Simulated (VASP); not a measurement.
# Zn2CdSeS2 (P-6m2) in VASP: single point with PBE

Aim: the single point of Zn2CdSeS2 with PBE.

Everything below comes from runs of VASP 6.6.1. Logs are shortened: lines on timing, memory, paths and dates and some standing lists are left out, and cuts for length are marked.

### 1 The cell of the first run

The structure is hexagonal, space group P-6m2 (No. 187). The conventional cell has a = 4.429 Å, b = 4.429 Å, c = 8.644 Å, α = 90.00°, β = 90.00°, γ = 120.00°. Zn (site symmetry 3m) has 1 Cd at 2.75 Å and 3 S at 3.00 Å and 3 Se at 3.00 Å and 1 Zn at 3.14 Å within 3.6 Å. Cd (site symmetry -6m2) has 3 S at 2.56 Å and 2 Zn at 2.75 Å within 3.4 Å. Within 3.4 Å of Se (site symmetry -6m2) lie 3 S at 2.56 Å and 6 Zn at 3.00 Å. Within 3.4 Å of S (site symmetry -6m2) lie 3 Se at 2.56 Å and 6 Zn at 3.00 Å. S (site symmetry -6m2) has 3 Cd at 2.56 Å within 3.4 Å.

The cell was generated, and may not be a known phase.

### 2 Single point, PBE

The input, INCAR:

```
SYSTEM = Zn2CdSeS2
PREC     = Accurate       ! precision mode
ENCUT    = 500            ! plane-wave cutoff, eV
EDIFF    = 1E-6           ! SCF threshold, eV
ISMEAR   = 0              ! smearing method
SIGMA    = 0.15           ! smearing width, eV
LREAL    = .FALSE.        ! projectors in reciprocal space
LASPH    = .TRUE.         ! aspherical terms in the spheres
NELM     = 120            ! most SCF steps
ALGO     = Normal         ! electronic algorithm
ISIF     = 2              ! what is computed and relaxed
LWAVE    = .FALSE.        ! write WAVECAR
LCHARG   = .TRUE.         ! write CHGCAR
GGA      = PE             ! functional
LELF     = .TRUE.         ! ELF
LVHAR    = .TRUE.       
NBANDS   = 36             ! bands
GGA_COMPAT= .FALSE.
```

The input, KPOINTS:

```
Automatic mesh
0
G
  4 4 2
  0 0 0
```

The input, POSCAR:

```
Zn2CdSeS2
1.0
    4.4291480855      0.0000000000      0.0000000000
   -2.2145740428      3.8357547592      0.0000000000
    0.0000000000      0.0000000000      8.6439663241
Zn Cd Se S
2 1 1 2
Direct
    0.6666666667      0.3333333333      0.1817239112
    0.6666666667      0.3333333333      0.8182760888
    0.6666666667      0.3333333333      0.5000000000
    0.0000000000      0.0000000000      0.0000000000
    0.3333333333      0.6666666667      0.0000000000
    0.3333333333      0.6666666667      0.5000000000
```

Potentials or basis: VASP PAW PBE potentials, release 64 (Zn, Cd, Se, S).

Command:

```console
$ cat potpaw_PBE.64/Zn/POTCAR potpaw_PBE.64/Cd/POTCAR potpaw_PBE.64/Se/POTCAR potpaw_PBE.64/S/POTCAR > POTCAR
$ mpirun -np 1 vasp_std > vasp.out
```

OUTCAR:

```text
SYSTEM = Zn2CdSeS2
   PREC = Accurate
   ENCUT = 500
   EDIFF = 1E-6
   ISMEAR = 0
   LREAL = .FALSE.
   LASPH = .TRUE.
   NELM = 120
   ISIF = 2
   GGA = PE

 ion  position               nearest neighbor table
   1  0.667  0.333  0.182-   3 2.75
   2  0.667  0.333  0.818-   3 2.75
   3  0.667  0.333  0.500-   6 2.56   6 2.56   6 2.56   1 2.75   2 2.75
   4  0.000  0.000  0.000-   5 2.56   5 2.56   5 2.56
   5  0.333  0.667  0.000-   4 2.56   4 2.56   4 2.56
   6  0.333  0.667  0.500-   3 2.56   3 2.56   3 2.56

  LATTYP: Found a hexagonal cell.
 ALAT       =     4.4291480855
 C/A-ratio  =     1.9516092389

  Lattice vectors:

 A1 = (   4.4291480855,   0.0000000000,   0.0000000000)
 A2 = (  -2.2145740428,   3.8357547592,   0.0000000000)
 A3 = (   0.0000000000,   0.0000000000,   8.6439663241)

Analysis of symmetry for initial positions (statically):
=====================================================================
 Subroutine PRICEL returns:
 Original cell was already a primitive cell.

 Routine SETGRP: Setting up the symmetry group for a
 hexagonal supercell.

 Subroutine GETGRP returns: Found 12 space group operations
 (whereof 12 operations were pure point group operations)
 out of a pool of 24 trial point group operations.

The static configuration has the point symmetry D_3h.

Analysis of symmetry for dynamics (positions and initial velocities):
=====================================================================
 Subroutine PRICEL returns:
 Original cell was already a primitive cell.

 Routine SETGRP: Setting up the symmetry group for a
 hexagonal supercell.

 Subroutine GETGRP returns: Found 12 space group operations
 (whereof 12 operations were pure point group operations)
 out of a pool of 24 trial point group operations.

The dynamic configuration has the point symmetry D_3h.

 Subroutine INISYM returns: Found 12 space group operations
 (whereof 12 operations are pure point group operations),
 and found     1 'primitive' translations

----------------------------------------------------------------------------------------

                                     Primitive cell

  volume of cell :     146.8534

  direct lattice vectors                    reciprocal lattice vectors
     4.429148085  0.000000000  0.000000000     0.225777053  0.130352442  0.000000000
    -2.214574043  3.835754759  0.000000000     0.000000000  0.260704884  0.000000000
     0.000000000  0.000000000  8.643966324     0.000000000  0.000000000  0.115687633

  length of vectors
     4.429148085  4.429148086  8.643966324     0.260704884  0.260704884  0.115687633

  position of ions in fractional coordinates (direct lattice)
     0.666666667  0.333333333  0.181723911
     0.666666667  0.333333333  0.818276089
     0.666666667  0.333333333  0.500000000
     0.000000000  0.000000000  0.000000000
     0.333333333  0.666666667  0.000000000
     0.333333333  0.666666667  0.500000000

  ion indices of the primitive-cell ions
   primitive index   ion index
                 1           1
                 2           2
                 3           3
                 4           4
                 5           5
                 6           6

----------------------------------------------------------------------------------------

 KPOINTS: Automatic mesh

Automatic generation of k-mesh.
 Grid dimensions read from file:
 generate k-points for:    4    4    2

 Generating k-lattice:

  Cartesian coordinates                     Fractional coordinates (reciprocal lattice)
     0.056444263  0.032588111  0.000000000     0.250000000  0.000000000  0.000000000
     0.000000000  0.065176221  0.000000000     0.000000000  0.250000000  0.000000000
     0.000000000  0.000000000  0.057843816     0.000000000  0.000000000  0.500000000

  Length of vectors
     0.065176221  0.065176221  0.057843816

  Shift w.r.t. Gamma in fractional coordinates (k-lattice)
     0.000000000  0.000000000  0.000000000

 Subroutine IBZKPT returns following result:
 ===========================================

 Found      8 irreducible k-points:

 Following reciprocal coordinates:
            Coordinates               Weight
  0.000000  0.000000  0.000000      1.000000
  0.250000  0.000000  0.000000      6.000000
  0.500000  0.000000  0.000000      3.000000
  0.250000  0.250000  0.000000      6.000000
  0.000000  0.000000  0.500000      1.000000
  0.250000  0.000000  0.500000      6.000000
  0.500000  0.000000  0.500000      3.000000
  0.250000  0.250000  0.500000      6.000000
   k-points           NKPTS =      8   k-points in BZ     NKDIM =      8   number of bands    NBANDS=     36
   number of dos      NEDOS =    301   number of ions     NIONS =      6
   total plane-waves  NPLWV =  65536
   dimension x,y,z NGX =    32 NGY =   32 NGZ =   64
   dimension x,y,z NGXF=    64 NGYF=   64 NGZF=  128
   ions per type =               2   1   1   2
   NGX,Y,Z   is equivalent  to a cutoff of  12.01, 12.01, 12.31 a.u.
   NGXF,Y,Z  is equivalent  to a cutoff of  24.02, 24.02, 24.62 a.u.
 SYSTEM =  Zn2CdSeS2
   PREC   = accura    normal or accurate (medium, high low for compatibility)
   ISTART =      0    job   : 0-new  1-cont  2-samecut
   ICHARG =      2    charge: 1-file 2-atom 10-const
   ISPIN  =      1    spin polarized calculation?
   LNONCOLLINEAR =      F non collinear calculations
   LSORBIT =      F    spin-orbit coupling
   LASPH  =      T    aspherical Exc in radial PAW
   ENCUT  =  500.0 eV  36.75 Ry    6.06 a.u.   8.08  8.08 15.76*2*pi/ulx,y,z
   NELM   =    120;   NELMIN=  2; NELMDL= -5     # of ELM steps
   EDIFF  = 0.1E-05   stopping-criterion for ELM
   LREAL  =      F    real-space projection
   EDIFFG = 0.1E-04   stopping-criterion for IOM
   NSW    =      0    number of steps for IOM
   IBRION =     -1    ionic relax: 0-MD 1-quasi-New 2-CG
   NFREE  =      0    steps in history (QN), initial steepest desc. (CG)
   ISIF   =      2    stress and relaxation
   ISYM   =      2    0-nonsym 1-usesym 2-fastsym
   POTIM  = 0.5000    time-step for ionic-motion
   TEBEG  =    0.0;   TEEND  =   0.0 temperature during run
   PSTRESS=    0.0 pullay stress
   NELECT =      54.0000    total number of electrons
   NUPDOWN=      -1.0000    fix difference up-down
   EMIN   =  10.00;   EMAX   =-10.00  energy-range for DOS
   EFERMI =   0.00;   METHOD = LEGACY
   ISMEAR =     0;   SIGMA  =   0.15  broadening in eV -4-tet -1-fermi 0-gaus
   EFERMI_NEDOS =   21; number of points for ismear=-14 and -15
   IALGO  =     38    algorithm
   IMIX   =      4    mixing-type and parameters
     AMIX     =   0.40;   BMIX     =  1.00
     AMIX_MAG =   1.60;   BMIX_MAG =  1.00
  volume/ion in A,a.u.               =      24.48       165.17
  Fermi-wavevector in a.u.,A,eV,Ry     =   1.172856  2.216377 18.716057  1.375591
  Thomas-Fermi vector in A             =   2.309278
   LORBIT       =      0    0 simple, 1 ext, 2 COOP (PROOUT), +10 PAW based schemes
   GGA     = PE    functional components
   LHFCALC =     F    Hartree Fock is set to
   AEXX    =    0.0000 exact exchange contribution
   IVDW    =     0    specifies the selected vdW correction
   LEPSILON=     F    determine dielectric tensor
   LRPA    =     F    only Hartree local field effects (RPA)
 non-spin polarized calculation
 Gauss-broadening in eV      SIGMA  =   0.15
  energy-cutoff  :      500.00
  volume of cell :      146.85
 maximum number of plane-waves:      3742
   NGX = 17   NGY = 17   NGZ = 31

 number of electron      54.0000011 magnetization

 Free energy of the ion-electron system (eV)
  ---------------------------------------------------
  ext. energy  EPLUGINS =         0.00000000
  ---------------------------------------------------
  free energy    TOTEN  =       -13.09120134 eV

  energy without entropy =      -13.01503823  energy(sigma->0) =      -13.05311978

 E-fermi :   1.9797     XC(G=0):  -9.0811

 val. band max:        1.9547037262   @ k =   0.2500   0.0000   0.0000
 cond. band min:       2.0480735095   @ k =   0.2500   0.0000   0.5000
 fundamental gap:      0.0933697832
 Fermi energy:         1.9796663966

 k-point     1 :       0.0000    0.0000    0.0000
  band No.  band energies     occupation
      1     -13.5772      2.00000
      2     -10.6078      2.00000
      3      -8.2437      2.00000
      4      -6.6281      2.00000
      5      -6.6281      2.00000
      6      -6.4694      2.00000
[... 28 lines left out ...]
     35       7.2514      0.00000
     36       8.2520      0.00000

 k-point     2 :       0.2500    0.0000    0.0000
  band No.  band energies     occupation
      1     -13.1351      2.00000
      2     -10.4806      2.00000
      3      -9.4822      2.00000
      4      -6.6526      2.00000
      5      -6.5243      2.00000
      6      -6.3580      2.00000
[... 28 lines left out ...]
     35       7.8549      0.00000
     36       8.0263      0.00000

 k-point     3 :       0.5000    0.0000    0.0000
  band No.  band energies     occupation
      1     -12.3229      2.00000
      2     -10.8642      2.00000
      3     -10.3490      2.00000
      4      -6.6454      2.00000
      5      -6.4123      2.00000
      6      -6.3989      2.00000
[... 28 lines left out ...]
     35       7.2502      0.00000
     36       7.6839      0.00000

 k-point     4 :       0.2500    0.2500    0.0000
  band No.  band energies     occupation
      1     -12.3551      2.00000
      2     -10.7809      2.00000
      3     -10.3498      2.00000
      4      -6.6677      2.00000
      5      -6.4170      2.00000
      6      -6.3882      2.00000
[... 28 lines left out ...]
     35       7.4201      0.00000
     36       7.5659      0.00000

 k-point     5 :       0.0000    0.0000    0.5000
  band No.  band energies     occupation
      1     -13.5766      2.00000
      2     -10.6105      2.00000
      3      -8.2438      2.00000
      4      -6.6280      2.00000
      5      -6.6280      2.00000
      6      -6.4649      2.00000
[... 28 lines left out ...]
     35       8.3954      0.00000
     36       8.5943      0.00000

 k-point     6 :       0.2500    0.0000    0.5000
  band No.  band energies     occupation
      1     -13.1346      2.00000
      2     -10.4821      2.00000
      3      -9.4827      2.00000
      4      -6.6469      2.00000
      5      -6.5243      2.00000
      6      -6.3585      2.00000
[... 28 lines left out ...]
     35       7.8235      0.00000
     36       8.2530      0.00000

 k-point     7 :       0.5000    0.0000    0.5000
  band No.  band energies     occupation
      1     -12.3227      2.00000
      2     -10.8622      2.00000
      3     -10.3521      2.00000
      4      -6.6335      2.00000
      5      -6.4123      2.00000
      6      -6.3992      2.00000
[... 28 lines left out ...]
     35       7.0818      0.00000
     36       8.5025      0.00000

 k-point     8 :       0.2500    0.2500    0.5000
  band No.  band energies     occupation
      1     -12.3548      2.00000
      2     -10.7794      2.00000
      3     -10.3527      2.00000
      4      -6.6509      2.00000
      5      -6.4162      2.00000
      6      -6.3889      2.00000
[... 28 lines left out ...]
     35       6.9684      0.00000
     36       8.3515      0.00000

------------------------ aborting loop because EDIFF is reached ----------------------------------------

  FORCE on cell =-STRESS in cart. coord.  units (eV):
  Direction    XX          YY          ZZ          XY          YZ          ZX
  --------------------------------------------------------------------------------------
  -------------------------------------------------------------------------------------
  Total        0.5339851      0.5339851     -0.5388225     -0.0000000      0.0000000      0.0000000
  in kB        5.8258008      5.8258008     -5.8785772     -0.0000000      0.0000000      0.0000000
  external PRESSURE =       1.9243415 kB  Pullay stress =       0.0000000 kB

 VOLUME and BASIS-vectors are now :
 -----------------------------------------------------------------------------
  energy-cutoff  :      500.00
  volume of cell :      146.85
      direct lattice vectors                 reciprocal lattice vectors
     4.429148085  0.000000000  0.000000000     0.225777053  0.130352442  0.000000000
    -2.214574043  3.835754759  0.000000000     0.000000000  0.260704884  0.000000000
     0.000000000  0.000000000  8.643966324     0.000000000  0.000000000  0.115687633

 POSITION                                       TOTAL-FORCE (eV/Angst)
 -----------------------------------------------------------------------------------
      2.21457      1.27858      1.57082        -0.000000     -0.000000     -0.075815
      2.21457      1.27858      7.07315        -0.000000     -0.000000      0.075815
      2.21457      1.27858      4.32198         0.000000      0.000000      0.000000
      0.00000      0.00000      0.00000         0.000000      0.000000      0.000000
     -0.00000      2.55717      0.00000         0.000000      0.000000      0.000000
     -0.00000      2.55717      4.32198         0.000000      0.000000      0.000000
 -----------------------------------------------------------------------------------
    total drift:                               -0.000006      0.000003      0.000000

  FREE ENERGIE OF THE ION-ELECTRON SYSTEM (eV)
  ---------------------------------------------------
  free  energy   TOTEN  =       -13.0912013361 eV

  energy  without entropy=      -13.0150382323  energy(sigma->0) =      -13.05311978
```

Wall time 39 s (1 thread of Intel Xeon 8481C, shared host); peak memory 0.26 GiB.

Results:

```
Free energy            : -13.0912 eV
Pressure               : 0.2 GPa
Largest force          : 0.076 eV/Å
Band gap on the k mesh : zero (bands 27 and 28 overlap by 0.96 eV)
```

Forces on the atoms (eV/Å):
```
Zn   0.000  0.000 -0.076
Zn   0.000  0.000  0.076
Cd   0.000  0.000  0.000
Se   0.000  0.000  0.000
S    0.000  0.000  0.000
S    0.000  0.000  0.000
```

Caveat: the k points lie up to 0.41 Å⁻¹ apart, too coarse for converged energies and pressures of a metal.

The gap in the log of VASP goes by the Fermi energy; the results here count the filled bands.